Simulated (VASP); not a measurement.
A run of VASP 6.6.1 is set up as follows.

INCAR

```
SYSTEM = Mo3As
  PREC = Accurate
  ENCUT = 600
  EDIFF = 1E-6
  ISMEAR = 0
  SIGMA = 0.1
  LREAL = .FALSE.
  LASPH = .TRUE.
  NELM = 80
  ALGO = Fast
  ISIF = 3
  LWAVE = .FALSE.
  LCHARG = .FALSE.
  GGA = PE
  IBRION = 2
  NSW = 90
  EDIFFG = -0.04
```

The input KPOINTS:

```
regular mesh
0
G
  3 3 4
  0 0 0
```

Contents of POSCAR:

```
Mo3As
1.0
    6.0062945700      0.0000000000      0.0000000000
   -3.0031472900      5.2016036800      0.0000000000
    0.0000000000      0.0000000000      4.7749262300
Mo As
6 2
Direct
    0.8334449700      0.6668899400      0.2500000000
    0.1665550300      0.8334449700      0.7500000000
    0.6668899400      0.8334449700      0.7500000000
    0.3331100600      0.1665550300      0.2500000000
    0.8334449700      0.1665550300      0.2500000000
    0.1665550300      0.3331100600      0.7500000000
    0.3333333300      0.6666666700      0.2500000000
    0.6666666700      0.3333333300      0.7500000000
```

Potentials or basis: VASP PAW PBE potentials, release 64 (Mo_sv, As).

Command:

```console
$ cat potpaw_PBE.64/Mo_sv/POTCAR potpaw_PBE.64/As/POTCAR > POTCAR
$ mpirun -np 1 vasp_std > vasp.out
```

(1) Predict the relaxed cell.

(2) Estimate the band gap on the k mesh.

(3) Predict the relaxed volume.

(4) What does it give for the space group after relaxing (to 0.1 Å)?

Answers

(1) a = 5.467 Å, b = 5.467 Å, c = 4.757 Å, α = 90.00°, β = 90.00°, γ = 120.00°.

(2) zero (bands 47 and 48 overlap by 0.96 eV).

(3) 15.39 Å³/atom.

(4) P6_3/mmc (No. 194).

Caveat: the k points lie up to 0.44 Å⁻¹ apart in the final cell, too coarse for converged energies and pressures of a metal; the volume moved by over 15 % at a fixed basis, so the end points are rough.

Cost: the PBE cell relaxation behind this (8 atoms in its input) took 10 min (wall time) on one MPI rank of Intel Xeon Platinum 8488C (Sapphire Rapids). The host was shared with other jobs.
